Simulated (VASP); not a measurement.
# SiGe (P6_3mc) in VASP: single point with PBEsol

Aim: the single point of SiGe with PBEsol.

Program: VASP 6.6.1. These are calculated values, not measurements. Logs are shortened: lines on timing, memory, paths and dates and some standing lists are left out, and cuts for length are marked.

## Step 1: The cell of the first run

It takes space group P6_3mc (No. 186, hexagonal). The conventional cell has a = 3.904 Å, b = 3.904 Å, c = 6.451 Å, α = 90.00°, β = 90.00°, γ = 120.00°. Within 3.2 Å of Si (site symmetry 3m) lie 4 Ge at 2.40 to 2.41 Å. Ge (site symmetry 3m) has 4 Si at 2.40 to 2.41 Å within 3.2 Å.

## Step 2: Single point, PBEsol

Contents of INCAR:

```
PREC = Accurate
ENCUT = 520
EDIFF = 1E-6
ISMEAR = 0
SIGMA = 0.1
LREAL = Auto
LASPH = True
NELM = 100
ALGO = Normal
ISIF = 2
LWAVE = False
LCHARG = True
GGA = PS
LELF = True
LVHAR = True
NBANDS = 86
ISYM = 0
```

Contents of KPOINTS:

```
Automatic mesh
0
Gamma
  2 2 2
  0.5 0.5 0.5
```

Contents of POSCAR:

```
SiGe
1.0
    1.9522256493     -3.3813540124     -6.4507830000
    1.9522256493     -3.3813540124      6.4507830000
   -7.8089025972      0.0000000000      0.0000000000
Si Ge
8 8
Direct
    0.8960298333      0.7706368333      0.1666666667
    0.3960298333      0.2706368333      0.1666666667
    0.8960298333      0.7706368333      0.6666666667
    0.3960298333      0.2706368333      0.6666666667
    0.9793631667      0.3539701667      0.3333333333
    0.4793631667      0.8539701667      0.3333333333
    0.9793631667      0.3539701667      0.8333333333
    0.4793631667      0.8539701667      0.8333333333
    0.0831373333      0.5835293333      0.1666666667
    0.5831373333      0.0835293333      0.1666666667
    0.0831373333      0.5835293333      0.6666666667
    0.5831373333      0.0835293333      0.6666666667
    0.1664706667      0.1668626667      0.3333333333
    0.6664706667      0.6668626667      0.3333333333
    0.1664706667      0.1668626667      0.8333333333
    0.6664706667      0.6668626667      0.8333333333
```

Potentials or basis: VASP PAW PBE potentials, release 64 (Si, Ge_d).

Command:

```bash
$ cat potpaw_PBE.64/Si/POTCAR potpaw_PBE.64/Ge_d/POTCAR > POTCAR
$ mpirun -np 1 vasp_std > vasp.out
```

OUTCAR:

```text
PREC = Accurate
   ENCUT = 520
   EDIFF = 1E-6
   ISMEAR = 0
   LREAL = Auto
   LASPH = True
   NELM = 100
   ISIF = 2
   GGA = PS
   ISYM = 0

 ion  position               nearest neighbor table
   1  0.896  0.771  0.167-  14 2.40  13 2.40  16 2.40   9 2.41
   2  0.396  0.271  0.167-  13 2.40  14 2.40  15 2.40  10 2.41
   3  0.896  0.771  0.667-  16 2.40  15 2.40  14 2.40  11 2.41
   4  0.396  0.271  0.667-  15 2.40  16 2.40  13 2.40  12 2.41
   5  0.979  0.354  0.333-   9 2.40  10 2.40  11 2.40  13 2.41
   6  0.479  0.854  0.333-  10 2.40   9 2.40  12 2.40  14 2.41
[... 8 lines left out ...]
  15  0.166  0.167  0.833-   4 2.40   3 2.40   2 2.40   7 2.41
  16  0.666  0.667  0.833-   3 2.40   4 2.40   1 2.40   8 2.41

IMPORTANT INFORMATION: All symmetrisations will be switched off!
NOSYMM: (Re-)initialisation of all symmetry stuff for point group C_1.

----------------------------------------------------------------------------------------

                                     Primitive cell

  volume of cell :     340.6615

  direct lattice vectors                    reciprocal lattice vectors
     1.952225649 -3.381354012 -6.450783000     0.000000000 -0.147869758 -0.077509970
     1.952225649 -3.381354012  6.450783000     0.000000000 -0.147869758  0.077509970
    -7.808902597  0.000000000  0.000000000    -0.128058967 -0.073934879  0.000000000

  length of vectors
     7.540380710  7.540380710  7.808902597     0.166952870  0.166952870  0.147869758

  position of ions in fractional coordinates (direct lattice)
     0.896029833  0.770636833  0.166666667
     0.396029833  0.270636833  0.166666667
     0.896029833  0.770636833  0.666666667
     0.396029833  0.270636833  0.666666667
     0.979363167  0.353970167  0.333333333
     0.479363167  0.853970167  0.333333333
[... 8 lines left out ...]
     0.166470667  0.166862667  0.833333333
     0.666470667  0.666862667  0.833333333

  ion indices of the primitive-cell ions
   primitive index   ion index
                 1           1
                 2           2
                 3           3
                 4           4
                 5           5
                 6           6
[... 8 lines left out ...]
                15          15
                16          16

----------------------------------------------------------------------------------------

 KPOINTS: Automatic mesh

Automatic generation of k-mesh.
 Grid dimensions read from file:
 generate k-points for:    2    2    2

 Generating k-lattice:

  Cartesian coordinates                     Fractional coordinates (reciprocal lattice)
     0.000000000 -0.073934879 -0.038754985     0.500000000  0.000000000  0.000000000
     0.000000000 -0.073934879  0.038754985     0.000000000  0.500000000  0.000000000
    -0.064029483 -0.036967440  0.000000000     0.000000000  0.000000000  0.500000000

  Length of vectors
     0.083476435  0.083476435  0.073934879

  Shift w.r.t. Gamma in fractional coordinates (k-lattice)
     0.500000000  0.500000000  0.500000000

 Subroutine IBZKPT returns following result:
 ===========================================

 Found      4 irreducible k-points:

 Following reciprocal coordinates:
            Coordinates               Weight
  0.250000  0.250000  0.250000      2.000000
 -0.250000  0.250000  0.250000      2.000000
 -0.250000  0.250000 -0.250000      2.000000
 -0.250000 -0.250000  0.250000      2.000000
   k-points           NKPTS =      4   k-points in BZ     NKDIM =      4   number of bands    NBANDS=     86
   number of dos      NEDOS =    301   number of ions     NIONS =     16
   total plane-waves  NPLWV = 188160
   dimension x,y,z NGX =    56 NGY =   56 NGZ =   60
   dimension x,y,z NGXF=   112 NGYF=  112 NGZF=  120
   ions per type =               8   8
   NGX,Y,Z   is equivalent  to a cutoff of  12.35, 12.35, 12.77 a.u.
   NGXF,Y,Z  is equivalent  to a cutoff of  24.69, 24.69, 25.55 a.u.
 SYSTEM =  unknown system
   PREC   = accura    normal or accurate (medium, high low for compatibility)
   ISTART =      0    job   : 0-new  1-cont  2-samecut
   ICHARG =      2    charge: 1-file 2-atom 10-const
   ISPIN  =      1    spin polarized calculation?
   LNONCOLLINEAR =      F non collinear calculations
   LSORBIT =      F    spin-orbit coupling
   LASPH  =      T    aspherical Exc in radial PAW
   ENCUT  =  520.0 eV  38.22 Ry    6.18 a.u.  14.02 14.02 14.52*2*pi/ulx,y,z
   NELM   =    100;   NELMIN=  2; NELMDL= -5     # of ELM steps
   EDIFF  = 0.1E-05   stopping-criterion for ELM
   LREAL  =      T    real-space projection
   EDIFFG = 0.1E-04   stopping-criterion for IOM
   NSW    =      0    number of steps for IOM
   IBRION =     -1    ionic relax: 0-MD 1-quasi-New 2-CG
   NFREE  =      0    steps in history (QN), initial steepest desc. (CG)
   ISIF   =      2    stress and relaxation
   ISYM   =      0    0-nonsym 1-usesym 2-fastsym
   POTIM  = 0.5000    time-step for ionic-motion
   TEBEG  =    0.0;   TEEND  =   0.0 temperature during run
   PSTRESS=    0.0 pullay stress
   NELECT =     144.0000    total number of electrons
   NUPDOWN=      -1.0000    fix difference up-down
   EMIN   =  10.00;   EMAX   =-10.00  energy-range for DOS
   EFERMI =   0.00;   METHOD = LEGACY
   ISMEAR =     0;   SIGMA  =   0.10  broadening in eV -4-tet -1-fermi 0-gaus
   EFERMI_NEDOS =   21; number of points for ismear=-14 and -15
   IALGO  =     38    algorithm
   IMIX   =      4    mixing-type and parameters
     AMIX     =   0.40;   BMIX     =  1.00
     AMIX_MAG =   1.60;   BMIX_MAG =  1.00
  volume/ion in A,a.u.               =      21.29       143.68
  Fermi-wavevector in a.u.,A,eV,Ry     =   1.228631  2.321775 20.538443  1.509533
  Thomas-Fermi vector in A             =   2.363549
   LORBIT       =      0    0 simple, 1 ext, 2 COOP (PROOUT), +10 PAW based schemes
   GGA     = PS    functional components
   LHFCALC =     F    Hartree Fock is set to
   AEXX    =    0.0000 exact exchange contribution
   IVDW    =     0    specifies the selected vdW correction
   LEPSILON=     F    determine dielectric tensor
   LRPA    =     F    only Hartree local field effects (RPA)
 non-spin polarized calculation
 Gauss-broadening in eV      SIGMA  =   0.10
  energy-cutoff  :      520.00
  volume of cell :      340.66
 maximum number of plane-waves:      9174
   NGX = 29   NGY = 29   NGZ = 29

 number of electron     144.0000011 magnetization

 Free energy of the ion-electron system (eV)
  ---------------------------------------------------
  ext. energy  EPLUGINS =         0.00000000
  ---------------------------------------------------
  free energy    TOTEN  =       -85.49789743 eV

  energy without entropy =      -85.49789743  energy(sigma->0) =      -85.49789743

 E-fermi :   5.3802     XC(G=0):  -9.8727

 val. band max:        4.8342430267   @ k =  -0.2500   0.2500   0.2500
 cond. band min:       5.9643063430   @ k =  -0.2500   0.2500   0.2500
 fundamental gap:      1.1300633163
 Fermi energy:         5.3802405389

 k-point     1 :       0.2500    0.2500    0.2500
  band No.  band energies     occupation
      1     -19.0208      2.00000
      2     -19.0208      2.00000
      3     -19.0188      2.00000
      4     -19.0188      2.00000
      5     -19.0169      2.00000
      6     -19.0169      2.00000
[... 76 lines left out ...]
     83       8.4930      0.00000
     84       8.4930      0.00000

 k-point     2 :      -0.2500    0.2500    0.2500
  band No.  band energies     occupation
      1     -19.0209      2.00000
      2     -19.0209      2.00000
      3     -19.0193      2.00000
      4     -19.0183      2.00000
      5     -19.0174      2.00000
      6     -19.0169      2.00000
[... 76 lines left out ...]
     83       8.4371      0.00000
     84       8.5261      0.00000

 k-point     3 :      -0.2500    0.2500   -0.2500
  band No.  band energies     occupation
      1     -19.0209      2.00000
      2     -19.0209      2.00000
      3     -19.0193      2.00000
      4     -19.0183      2.00000
      5     -19.0174      2.00000
      6     -19.0169      2.00000
[... 76 lines left out ...]
     83       8.4371      0.00000
     84       8.5260      0.00000

 k-point     4 :      -0.2500   -0.2500    0.2500
  band No.  band energies     occupation
      1     -19.0198      2.00000
      2     -19.0189      2.00000
      3     -19.0188      2.00000
      4     -19.0188      2.00000
      5     -19.0187      2.00000
      6     -19.0185      2.00000
[... 76 lines left out ...]
     83       8.5858      0.00000
     84       8.5858      0.00000
 [bands above 84 left out]

------------------------ aborting loop because EDIFF is reached ----------------------------------------

  FORCE on cell =-STRESS in cart. coord.  units (eV):
  Direction    XX          YY          ZZ          XY          YZ          ZX
  --------------------------------------------------------------------------------------
  -------------------------------------------------------------------------------------
  Total       -2.2675204      0.1047965     -1.0253518     -2.0482341     -0.0000036     -0.0000218
  in kB      -10.6644559      0.4928720     -4.8223688     -9.6331227     -0.0000169     -0.0001023
  external PRESSURE =      -4.9979842 kB  Pullay stress =       0.0000000 kB

 VOLUME and BASIS-vectors are now :
 -----------------------------------------------------------------------------
  energy-cutoff  :      520.00
  volume of cell :      340.66
      direct lattice vectors                 reciprocal lattice vectors
     1.952225649 -3.381354012 -6.450783000     0.000000000 -0.147869758 -0.077509970
     1.952225649 -3.381354012  6.450783000     0.000000000 -0.147869758  0.077509970
    -7.808902597  0.000000000  0.000000000    -0.128058967 -0.073934879  0.000000000

 POSITION                                       TOTAL-FORCE (eV/Angst)
 -----------------------------------------------------------------------------------
      1.95223     -5.63559     -0.80888        -0.032384     -0.019866      0.012193
     -0.00000     -2.25424     -0.80888        -0.032398     -0.019878      0.012183
     -1.95223     -5.63559     -0.80888        -0.032393     -0.019858      0.012181
     -3.90445     -2.25424     -0.80888        -0.032379     -0.019884      0.012192
      0.00000     -4.50847     -4.03427         0.032393      0.019864      0.012165
      0.00000     -4.50847      2.41651         0.032386      0.019873      0.012165
[... 8 lines left out ...]
     -5.85668     -1.12712      0.00253         0.038932      0.022371     -0.012184
     -3.90445     -4.50847      0.00253         0.038953      0.022422     -0.012155
 -----------------------------------------------------------------------------------
    total drift:                                0.000007      0.000043     -0.000936

  FREE ENERGIE OF THE ION-ELECTRON SYSTEM (eV)
  ---------------------------------------------------
  free  energy   TOTEN  =       -85.4978974296 eV

  energy  without entropy=      -85.4978974296  energy(sigma->0) =      -85.49789743
```

Run time: 2.5 min. Hardware: 1 thread of Intel Xeon Platinum 8488C (Sapphire Rapids), shared host; peak memory 0.44 GiB.

Results:

```yaml
Free_energy: -85.4979 eV
Pressure: -0.5 GPa
Largest_force: 0.047 eV/Å
Band_gap_on_the_k_mesh: 1.13 eV
```

Forces on the atoms (eV/Å):
```
Si  -0.032 -0.020  0.012
Si  -0.032 -0.020  0.012
Si  -0.032 -0.020  0.012
Si  -0.032 -0.020  0.012
Si   0.032  0.020  0.012
Si   0.032  0.020  0.012
Si   0.032  0.020  0.012
Si   0.032  0.020  0.012
Ge  -0.039 -0.022 -0.012
Ge  -0.039 -0.022 -0.012
Ge  -0.039 -0.022 -0.012
Ge  -0.039 -0.022 -0.012
Ge   0.039  0.022 -0.012
Ge   0.039  0.022 -0.012
Ge   0.039  0.022 -0.012
Ge   0.039  0.022 -0.012
```

Caveat: the PAW data sets were made with another functional, which shifts forces and pressure a little.
